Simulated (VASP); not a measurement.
# InP in VASP: a series of runs

InP is run at these levels: PBE, r2SCAN; tasks: single point.

All numbers are computed with VASP 6.6.1; they aren't measurements. Logs are shortened: lines on timing, memory, paths and dates and some standing lists are left out, and cuts for length are marked.

### 1 The cell of the first run

It takes space group I-4m2 (No. 119, tetragonal). The conventional cell has a = 4.177 Å, b = 4.177 Å, c = 5.878 Å, α = 90.00°, β = 90.00°, γ = 90.00°. Within 3.4 Å of In (site symmetry -4m2) lie 4 P at 2.55 Å. Within 3.4 Å of P (site symmetry -4m2) lie 4 In at 2.55 Å.

### 2 Single point, PBE (uniaxial z strain -0.5%)

INCAR reads:

```
PREC = Accurate
ENCUT = 520
EDIFF = 1E-6
ISMEAR = -1
SIGMA = 0.02
LREAL = F
LASPH = T
NELM = 80
ALGO = Normal
ISIF = 2
LWAVE = F
LCHARG = T
GGA = PE
LELF = T
LVHAR = T
NBANDS = 16
```

KPOINTS reads:

```
regular mesh
0
Gamma
  8 8 8
```

POSCAR reads:

```
InP
1.0
    0.0000000000      2.9537876392      2.9390187010
    2.9537876392      0.0000000000      2.9390187010
    2.9537876392      2.9537876392      0.0000000000
In P
1 1
Direct
    0.0000000000      0.0000000000      0.0000000000
    0.2500000000      0.2500000000      0.2500000000
```

Potentials or basis: VASP PAW PBE potentials, release 64 (In_d, P).

The run is started by

```
$ cat potpaw_PBE.64/In_d/POTCAR potpaw_PBE.64/P/POTCAR > POTCAR
$ mpirun -np 1 vasp_std > vasp.out
```

OUTCAR:

```text
PREC = Accurate
   ENCUT = 520
   EDIFF = 1E-6
   ISMEAR = -1
   LREAL = F
   LASPH = T
   NELM = 80
   ISIF = 2
   GGA = PE

 ion  position               nearest neighbor table
   1  0.000  0.000  0.000-   2 2.55   2 2.55   2 2.55   2 2.55
   2  0.250  0.250  0.250-   1 2.55   1 2.55   1 2.55   1 2.55

  LATTYP: Found a body centered tetragonal cell.
 ALAT       =     4.1772865397
 C/A-ratio  =     1.4071424946

  Lattice vectors:

 A1 = (   0.0000000000,  -2.9537876392,  -2.9390187010)
 A2 = (   0.0000000000,   2.9537876392,  -2.9390187010)
 A3 = (   2.9537876392,   0.0000000000,   2.9390187010)

Analysis of symmetry for initial positions (statically):
=====================================================================
 Subroutine PRICEL returns:
 Original cell was already a primitive cell.

 Routine SETGRP: Setting up the symmetry group for a
 body centered tetragonal supercell.

 Subroutine GETGRP returns: Found  8 space group operations
 (whereof  8 operations were pure point group operations)
 out of a pool of 16 trial point group operations.

The static configuration has the point symmetry D_2d.

Analysis of symmetry for dynamics (positions and initial velocities):
=====================================================================
 Subroutine PRICEL returns:
 Original cell was already a primitive cell.

 Routine SETGRP: Setting up the symmetry group for a
 body centered tetragonal supercell.

 Subroutine GETGRP returns: Found  8 space group operations
 (whereof  8 operations were pure point group operations)
 out of a pool of 16 trial point group operations.

The dynamic configuration has the point symmetry D_2d.

 Subroutine INISYM returns: Found  8 space group operations
 (whereof  8 operations are pure point group operations),
 and found     1 'primitive' translations

----------------------------------------------------------------------------------------

                                     Primitive cell

  volume of cell :      51.2851

  direct lattice vectors                    reciprocal lattice vectors
     0.000000000  2.953787639  2.939018701    -0.169274187  0.169274187  0.170124811
     2.953787639  0.000000000  2.939018701     0.169274187 -0.169274187  0.170124811
     2.953787639  2.953787639  0.000000000     0.169274187  0.169274187 -0.170124811

  length of vectors
     4.166856410  4.166856410  4.177286540     0.293683421  0.293683421  0.293683421

  position of ions in fractional coordinates (direct lattice)
     0.000000000  0.000000000  0.000000000
     0.250000000  0.250000000  0.250000000

  ion indices of the primitive-cell ions
   primitive index   ion index
                 1           1
                 2           2

----------------------------------------------------------------------------------------

 KPOINTS: regular mesh

Automatic generation of k-mesh.
 Grid dimensions read from file:
 generate k-points for:    8    8    8

 Generating k-lattice:

  Cartesian coordinates                     Fractional coordinates (reciprocal lattice)
    -0.021159273  0.021159273  0.021265601     0.125000000  0.000000000  0.000000000
     0.021159273 -0.021159273  0.021265601     0.000000000  0.125000000  0.000000000
     0.021159273  0.021159273 -0.021265601    -0.000000000 -0.000000000  0.125000000

  Length of vectors
     0.036710428  0.036710428  0.036710428

  Shift w.r.t. Gamma in fractional coordinates (k-lattice)
     0.000000000  0.000000000  0.000000000

 Subroutine IBZKPT returns following result:
 ===========================================

 Found     59 irreducible k-points:

 Following reciprocal coordinates:
            Coordinates               Weight
  0.000000  0.000000  0.000000      1.000000
  0.125000  0.000000  0.000000      8.000000
  0.250000  0.000000  0.000000      8.000000
  0.375000 -0.000000  0.000000      8.000000
  0.500000  0.000000  0.000000      4.000000
  0.125000  0.125000  0.000000      2.000000
[... 16 lines left out ...]
  0.250000 -0.000000  0.125000     16.000000
  0.375000 -0.000000  0.125000     16.000000
 [... further k-points ...]
   k-points           NKPTS =     59   k-points in BZ     NKDIM =     59   number of bands    NBANDS=     16
   number of dos      NEDOS =    301   number of ions     NIONS =      2
   total plane-waves  NPLWV =  32768
   dimension x,y,z NGX =    32 NGY =   32 NGZ =   32
   dimension x,y,z NGXF=    64 NGYF=   64 NGZF=   64
   ions per type =               1   1
   NGX,Y,Z   is equivalent  to a cutoff of  12.77, 12.77, 12.74 a.u.
   NGXF,Y,Z  is equivalent  to a cutoff of  25.53, 25.53, 25.47 a.u.
 SYSTEM =  unknown system
   PREC   = accura    normal or accurate (medium, high low for compatibility)
   ISTART =      0    job   : 0-new  1-cont  2-samecut
   ICHARG =      2    charge: 1-file 2-atom 10-const
   ISPIN  =      1    spin polarized calculation?
   LNONCOLLINEAR =      F non collinear calculations
   LSORBIT =      F    spin-orbit coupling
   LASPH  =      T    aspherical Exc in radial PAW
   ENCUT  =  520.0 eV  38.22 Ry    6.18 a.u.   7.75  7.75  7.77*2*pi/ulx,y,z
   NELM   =     80;   NELMIN=  2; NELMDL= -5     # of ELM steps
   EDIFF  = 0.1E-05   stopping-criterion for ELM
   LREAL  =      F    real-space projection
   EDIFFG = 0.1E-04   stopping-criterion for IOM
   NSW    =      0    number of steps for IOM
   IBRION =     -1    ionic relax: 0-MD 1-quasi-New 2-CG
   NFREE  =      0    steps in history (QN), initial steepest desc. (CG)
   ISIF   =      2    stress and relaxation
   ISYM   =      2    0-nonsym 1-usesym 2-fastsym
   POTIM  = 0.5000    time-step for ionic-motion
   TEBEG  =    0.0;   TEEND  =   0.0 temperature during run
   PSTRESS=    0.0 pullay stress
   NELECT =      18.0000    total number of electrons
   NUPDOWN=      -1.0000    fix difference up-down
   EMIN   =  10.00;   EMAX   =-10.00  energy-range for DOS
   EFERMI =   0.00;   METHOD = LEGACY
   ISMEAR =    -1;   SIGMA  =   0.02  broadening in eV -4-tet -1-fermi 0-gaus
   EFERMI_NEDOS =   21; number of points for ismear=-14 and -15
   IALGO  =     38    algorithm
   IMIX   =      4    mixing-type and parameters
     AMIX     =   0.40;   BMIX     =  1.00
     AMIX_MAG =   1.60;   BMIX_MAG =  1.00
  volume/ion in A,a.u.               =      25.64       173.04
[... 36 lines left out ...]
      3      -9.1625      2.00000
      4      -9.0214      2.00000
      5      -9.0207      2.00000
      6      -6.4045      2.00000
[... 8 lines left out ...]
     15      14.3675      0.00000
     16      14.4433      0.00000

 k-point     2 :       0.1250    0.0000    0.0000
  band No.  band energies     occupation
      1      -9.1814      2.00000
      2      -9.1576      2.00000
      3      -9.1562      2.00000
      4      -9.0214      2.00000
      5      -9.0206      2.00000
      6      -6.2314      2.00000
[... 8 lines left out ...]
     15      13.8061      0.00000
     16      14.2564      0.00000

 k-point     3 :       0.2500    0.0000    0.0000
  band No.  band energies     occupation
      1      -9.2214      2.00000
      2      -9.1427      2.00000
      3      -9.1414      2.00000
      4      -9.0192      2.00000
      5      -9.0179      2.00000
      6      -5.7483      2.00000
[... 8 lines left out ...]
     15      13.5673      0.00000
     16      14.0884      0.00000

 k-point     4 :       0.3750   -0.0000    0.0000
  band No.  band energies     occupation
      1      -9.2593      2.00000
      2      -9.1315      2.00000
      3      -9.1301      2.00000
      4      -9.0131      2.00000
      5      -9.0113      2.00000
      6      -5.1048      2.00000
[... 8 lines left out ...]
     15      14.4647      0.00000
     16      14.4772      0.00000

 k-point     5 :       0.5000    0.0000    0.0000
  band No.  band energies     occupation
      1      -9.2744      2.00000
      2      -9.1280      2.00000
      3      -9.1267      2.00000
      4      -9.0093      2.00000
      5      -9.0073      2.00000
      6      -4.7415      2.00000
[... 8 lines left out ...]
     15      15.5677      0.00000
     16      15.6007      0.00000

 k-point     6 :       0.1250    0.1250    0.0000
  band No.  band energies     occupation
      1      -9.1932      2.00000
      2      -9.1508      2.00000
      3      -9.1508      2.00000
      4      -9.0272      2.00000
      5      -9.0158      2.00000
      6      -6.1729      2.00000
[... 8 lines left out ...]
     15      14.5117      0.00000
     16      14.6714      0.00000

 k-point     7 :       0.2500    0.1250    0.0000
  band No.  band energies     occupation
      1      -9.2264      2.00000
      2      -9.1375      2.00000
      3      -9.1349      2.00000
      4      -9.0313      2.00000
      5      -9.0109      2.00000
      6      -5.7915      2.00000
[... 8 lines left out ...]
     15      14.4119      0.00000
     16      15.3230      0.00000

 k-point     8 :       0.3750    0.1250    0.0000
  band No.  band energies     occupation
      1      -9.2598      2.00000
      2      -9.1273      2.00000
      3      -9.1221      2.00000
      4      -9.0282      2.00000
      5      -9.0058      2.00000
      6      -5.1865      2.00000
[... 8 lines left out ...]
     15      14.9561      0.00000
     16      15.0271      0.00000

 k-point     9 :       0.5000    0.1250    0.0000
  band No.  band energies     occupation
      1      -9.2780      2.00000
      2      -9.1232      2.00000
      3      -9.1179      2.00000
      4      -9.0192      2.00000
      5      -9.0056      2.00000
      6      -4.6746      2.00000
[... 8 lines left out ...]
     15      15.5638      0.00000
     16      15.6234      0.00000
[... 172 lines left out ...]
 k-point    19 :       0.5000    0.3750    0.0000
  band No.  band energies     occupation
      1      -9.3248      2.00000
      2      -9.0803      2.00000
      3      -9.0737      2.00000
      4      -9.0597      2.00000
      5      -8.9918      2.00000
      6      -4.2305      2.00000
[... 8 lines left out ...]
     15      15.8271      0.00000
     16      16.8906      0.00000

 k-point    20 :      -0.3750    0.3750    0.0000
  band No.  band energies     occupation
      1      -9.3114      2.00000
      2      -9.0951      2.00000
      3      -9.0799      2.00000
      4      -9.0468      2.00000
      5      -9.0009      2.00000
      6      -4.1163      2.00000
[... 8 lines left out ...]
     15      14.8293      0.00000
     16      17.7849      0.00000

 k-point    21 :       0.5000    0.5000    0.0000
  band No.  band energies     occupation
      1      -9.3378      2.00000
      2      -9.0696      2.00000
      3      -9.0661      2.00000
      4      -9.0661      2.00000
      5      -8.9871      2.00000
      6      -4.0977      2.00000
[... 8 lines left out ...]
     15      15.7251      0.00000
     16      16.7369      0.00000

 k-point    22 :       0.1250    0.0000    0.1250
  band No.  band energies     occupation
      1      -9.1950      2.00000
      2      -9.1507      2.00000
      3      -9.1489      2.00000
      4      -9.0264      2.00000
      5      -9.0165      2.00000
      6      -6.1749      2.00000
[... 8 lines left out ...]
     15      14.5605      0.00000
     16      14.6565      0.00000

 k-point    23 :       0.2500   -0.0000    0.1250
  band No.  band energies     occupation
      1      -9.2274      2.00000
      2      -9.1373      2.00000
      3      -9.1339      2.00000
      4      -9.0302      2.00000
      5      -9.0118      2.00000
      6      -5.7952      2.00000
[... 8 lines left out ...]
     15      14.4400      0.00000
     16      15.3316      0.00000

 k-point    24 :       0.3750   -0.0000    0.1250
  band No.  band energies     occupation
      1      -9.2600      2.00000
      2      -9.1278      2.00000
      3      -9.1212      2.00000
      4      -9.0268      2.00000
      5      -9.0071      2.00000
      6      -5.1908      2.00000
[... 8 lines left out ...]
     15      14.9390      0.00000
     16      15.0282      0.00000

 [... further k-points ...]

------------------------ aborting loop because EDIFF is reached ----------------------------------------

  FORCE on cell =-STRESS in cart. coord.  units (eV):
  Direction    XX          YY          ZZ          XY          YZ          ZX
  --------------------------------------------------------------------------------------
  -------------------------------------------------------------------------------------
  Total        0.5979932      0.5979932      0.6622571      0.0000000      0.0000000      0.0000000
  in kB       18.6816812     18.6816812     20.6893264      0.0000000      0.0000000      0.0000000
  external PRESSURE =      19.3508963 kB  Pullay stress =       0.0000000 kB

 VOLUME and BASIS-vectors are now :
 -----------------------------------------------------------------------------
  energy-cutoff  :      520.00
  volume of cell :       51.29
      direct lattice vectors                 reciprocal lattice vectors
     0.000000000  2.953787639  2.939018701    -0.169274187  0.169274187  0.170124811
     2.953787639  0.000000000  2.939018701     0.169274187 -0.169274187  0.170124811
     2.953787639  2.953787639  0.000000000     0.169274187  0.169274187 -0.170124811

 POSITION                                       TOTAL-FORCE (eV/Angst)
 -----------------------------------------------------------------------------------
      0.00000      0.00000      0.00000         0.000000     -0.000000      0.000000
      1.47689      1.47689      1.46951        -0.000000      0.000000     -0.000000
 -----------------------------------------------------------------------------------
    total drift:                               -0.000000     -0.000000     -0.000000

  FREE ENERGIE OF THE ION-ELECTRON SYSTEM (eV)
  ---------------------------------------------------
  free  energy   TOTEN  =        -8.3963740753 eV

  energy  without entropy=       -8.3963740742  energy(sigma->0) =       -8.39637407
```

Wall time 24 s (1 thread of AMD EPYC 9R45 (Zen 5), shared host); peak memory 0.17 GiB.

Results:

* Free energy: -8.3964 eV
* Pressure: 1.9 GPa
* Band gap on the k mesh: 0.59 eV, direct

Stress tensor (GPa, compression positive):
```
1.87 0.00 0.00
0.00 1.87 0.00
0.00 0.00 2.07
```

Levels at points of the mesh, in eV from the valence-band top:
```tsv
k point	band 7	band 8	band 9	band 10	band 11	band 12
(0.00, 0.00, 0.00)	-0.02	-0.02	0.00	0.59	4.07	4.08
(0.50, 0.00, 0.00)	-5.65	-0.98	-0.94	1.44	4.78	4.81
(0.50, 0.50, 0.00)	-5.66	-2.29	-2.29	1.76	2.22	9.11
(0.50, 0.00, 0.50)	-5.69	-2.26	-2.26	1.79	2.27	9.06
```

Caveat: the cell differs from its parent crystal (uniaxial z strain -0.5%); spin-orbit coupling is left out, which moves the levels of the heavy elements.

### 3 Single point, r2SCAN (uniaxial z strain -0.5%)

POSCAR is that of step 2.

INCAR.step1 reads:

```
SYSTEM = InP
ALGO     = Normal         ! electronic algorithm
EDIFF    = 1E-4           ! SCF threshold, eV
ENCUT    = 520            ! plane-wave cutoff, eV
GGA      = PE             ! functional
ISMEAR   = 0              ! smearing method
LASPH    = .TRUE.         ! aspherical terms in the spheres
LCHARG   = .FALSE.        ! write CHGCAR
LREAL    = .FALSE.        ! projectors in reciprocal space
LWAVE    = .TRUE.         ! write WAVECAR
NBANDS   = 16             ! bands
NELM     = 60             ! most SCF steps
PREC     = Accurate       ! precision mode
SIGMA    = 0.01           ! smearing width, eV
```

INCAR.step2 reads:

```
SYSTEM = InP
ALGO     = Normal         ! electronic algorithm
EDIFF    = 1E-6           ! SCF threshold, eV
ENCUT    = 520            ! plane-wave cutoff, eV
ISIF     = 2              ! what is computed and relaxed
ISMEAR   = 0              ! smearing method
ISTART   = 1            
LASPH    = .TRUE.         ! aspherical terms in the spheres
LCHARG   = .FALSE.        ! write CHGCAR
LMIXTAU  = .TRUE.       
LREAL    = .FALSE.        ! projectors in reciprocal space
LWAVE    = .FALSE.        ! write WAVECAR
METAGGA  = R2SCAN         ! meta-GGA
NBANDS   = 16             ! bands
NELM     = 60             ! most SCF steps
PREC     = Accurate       ! precision mode
SIGMA    = 0.01           ! smearing width, eV
```

KPOINTS reads:

```
k-points
0
G
  8 8 8
  0 0 0
```

Potentials or basis: VASP PAW PBE potentials, release 64 (In_d, P).

The run is started by

```
$ cat potpaw_PBE.64/In_d/POTCAR potpaw_PBE.64/P/POTCAR > POTCAR
$ cp INCAR.step1 INCAR
$ mpirun -np 1 vasp_std > vasp.out
$ cp INCAR.step2 INCAR
$ mpirun -np 1 vasp_std > vasp.out
```

It took 1.9 min on 1 thread of AMD EPYC 9R45 (Zen 5), shared host; peak memory 0.18 GiB.

It converged, with:

```
Free energy            : -32.2971 eV
Pressure               : 0.2 GPa
Band gap on the k mesh : 1.04 eV, direct
```

Stress tensor (GPa, compression positive):
```
0.14 0.00 0.00
0.00 0.14 0.00
0.00 0.00 0.37
```

Levels at points of the mesh, in eV from the valence-band top:
```
           k point  band 7  band 8  band 9  band 10  band 11  band 12
(0.00, 0.00, 0.00)   -0.02   -0.02    0.00     1.04     4.42     4.43
(0.50, 0.00, 0.00)   -5.80   -1.01   -0.98     1.80     5.12     5.16
(0.50, 0.50, 0.00)   -5.79   -2.38   -2.38     2.00     2.50     9.78
(0.50, 0.00, 0.50)   -5.82   -2.35   -2.35     2.03     2.55     9.73
```

Caveat: the cell differs from its parent crystal (uniaxial z strain -0.5%); the PAW data sets were made with another functional, which shifts forces and pressure a little; spin-orbit coupling is left out, which moves the levels of the heavy elements.

### 4 Single point, PBE (shear xy strain +0.5%)

INCAR reads:

```
SYSTEM = InP
ALGO = Normal
EDIFF = 1E-6
ENCUT = 520
GGA = PE
ISIF = 2
ISMEAR = -1
LASPH = .True.
LCHARG = .False.
LREAL = .False.
LWAVE = .False.
NBANDS = 16
NELM = 100
PREC = Accurate
SIGMA = 0.02
```

KPOINTS reads:

```
k-points
0
Gamma
  8 8 8
  0 0 0
```

POSCAR reads:

```
InP
1.0
    0.0073844691      2.9537876392      2.9537876392
    2.9537876392      0.0073844691      2.9537876392
    2.9611721083      2.9611721083      0.0000000000
In P
1 1
Direct
    0.0004503373      0.0004503373     -0.0004503373
    0.2495496627      0.2495496627      0.2504503373
```

The run is started by

```
$ cat potpaw_PBE.64/In_d/POTCAR potpaw_PBE.64/P/POTCAR > POTCAR
$ mpirun -np 1 vasp_std > vasp.out
```

Run time: 55 s. Hardware: 1 thread of AMD EPYC 9R45 (Zen 5), shared host; peak memory 0.18 GiB.

It converged, with:

```
Free energy            : -8.3992 eV
Pressure               : 1.6 GPa
Band gap on the k mesh : 0.57 eV, direct
```

Forces on the atoms (eV/Å):
```
In   0.000  0.000 -0.002
P    0.000  0.000  0.002
```

Stress tensor (GPa, compression positive):
```
 1.60 -0.21  0.00
-0.21  1.60  0.00
 0.00  0.00  1.60
```

Levels at points of the mesh, in eV from the valence-band top:
```csv
k point,band 5,band 6,band 7,band 8,band 9,band 10,band 11,band 12,band 13,band 14
"(0.00, 0.00, 0.00)",-14.02,-11.37,-0.03,-0.02,0.00,0.57,4.05,4.08,4.10,8.45
"(0.50, 0.00, 0.00)",-14.00,-9.72,-5.61,-0.97,-0.95,1.40,4.78,4.78,7.03,9.36
"(0.50, 0.50, 0.00)",-13.98,-9.10,-5.66,-2.28,-2.23,1.78,2.25,9.05,9.41,9.43
"(0.00, 0.00, 0.50)",-14.00,-9.73,-5.63,-0.95,-0.93,1.45,4.80,4.81,7.04,9.35
"(0.50, 0.00, 0.50)",-13.98,-9.10,-5.66,-2.26,-2.26,1.79,2.25,9.04,9.42,9.43
```

Caveat: the cell differs from its parent crystal (shear xy strain +0.5%); spin-orbit coupling is left out, which moves the levels of the heavy elements.

### 5 Overview

```csv
level,cell,smearing,gap on the mesh (eV),pressure (GPa)
PBE,"a = 4.167, b = 4.167, c = 4.177 Å, angles 59.9, 59.9, 60.2°, 2 atoms",fermi-dirac 0.02 eV,0.59,1.9
r2SCAN,"a = 4.167, b = 4.167, c = 4.177 Å, angles 59.9, 59.9, 60.2°, 2 atoms",gaussian 0.01 eV,1.04,0.2
PBE,"a = 4.177, b = 4.177, c = 4.188 Å, angles 59.9, 59.9, 59.8°, 2 atoms",fermi-dirac 0.02 eV,0.57,1.6
```

Alike in all rows: task single point; potentials or basis VASP PAW PBE potentials, release 64 (In_d, P); no spin polarisation; k mesh 8 × 8 × 8; cutoff (eV) 520.

Caveats: spin-orbit coupling is left out, which moves the levels of the heavy elements; the PAW data sets were made with another functional, which shifts forces and pressure a little (some runs).

Absolute energies hang on the potentials; compare differences alone.
